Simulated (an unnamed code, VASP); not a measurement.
# V in VASP and in the unnamed code

Contents of INCAR:

```
  PREC = Accurate
  ENCUT = 600
  EDIFF = 1E-7
  ISMEAR = 0
  SIGMA = 0.1
  LREAL = F
  LASPH = T
  NELM = 60
  ALGO = Fast
  ISIF = 3
  LWAVE = F
  LCHARG = F
  GGA = PS
  IBRION = 2
  NSW = 80
  EDIFFG = -0.01
```

Contents of KPOINTS:

```
regular mesh
0
Gamma
  20 20 20
```

Contents of POSCAR:

```
V
1.0
    0.0000000000      1.8860973652      1.8860973652
    1.8860973652      0.0000000000      1.8860973652
    1.8860973652      1.8860973652      0.0000000000
V
1
Direct
    0.0000000000      0.0000000000      0.0000000000
```

Input for the unnamed code:

```yaml
crystal:
  lattice:
    - [0.0, 1.8860973652, 1.8860973652]
    - [1.8860973652, 0.0, 1.8860973652]
    - [1.8860973652, 1.8860973652, 0.0]
  atoms:
    - { symbol: V, position: [0.0, 0.0, 0.0] }
basis:
  ecutwfc: 420
kpoints:
  mp_grid: { grid: [20, 20, 20] }
hamiltonian:
  xc: pbesol
scf:
  occupations: { method: gaussian, width: 0.1 }
output:
  forces: true
  stress: true
  eigenvalues: true
relax:
  adjacent_minimum: "off"
  f_tol: 0.01
  max_steps: 60
  cell: { stress_tol: 0.1 }
```

Alike in both runs: task relaxation of cell and atoms; functional PBEsol; k mesh 20 × 20 × 20; occupations gaussian, width 0.1 eV; no spin polarisation.

```csv
,VASP,unnamed code
version,VASP 6.6.1,unnamed code
potentials or method,"VASP PAW PBE potentials, release 64 (V_sv)","scalar-relativistic, plane waves, PAW"
plane-wave cutoff (eV),600,420
valence electrons in the cell,13,13
```

The unnamed code gave:

* gap on the k mesh at the Fermi level, each at its own relaxed structure (eV): none
* relaxed volume (Å³/atom): 13.38
* relaxed length of the cell vector where the two differ most in proportion (Å): 2.665

**Question.** Which values does VASP return?

**Answer.** gap on the k mesh at the Fermi level, each at its own relaxed structure (eV): none; relaxed volume (Å³/atom): 13.40; relaxed length of the cell vector where the two differ most in proportion (Å): 2.666.

VASP's potentials were made for PBE, not for PBEsol. A gap of «none» marks a metal or a gap that the smearing closes.

Run times:

|  | VASP | unnamed code |
| --- | --- | --- |
| wall time | not given | 3.4 s |
| run on | 1 core | 1 thread |
| processor | Intel Xeon 6975P-C (Granite Rapids) | AMD EPYC 9R45 (Zen 5) |
| launch command | `mpirun -np 1 vasp_std > vasp.out` | `dft run input.yaml --threads 1 --pin off --max-ram 2560MiB --backend cpu --events-out ev --progress --plain --runs-dir out` |

Each run was timed once on a host shared with other jobs, which can slow it. The unnamed code's time covers its whole relaxation, of 3 steps. The unnamed code was a development build.
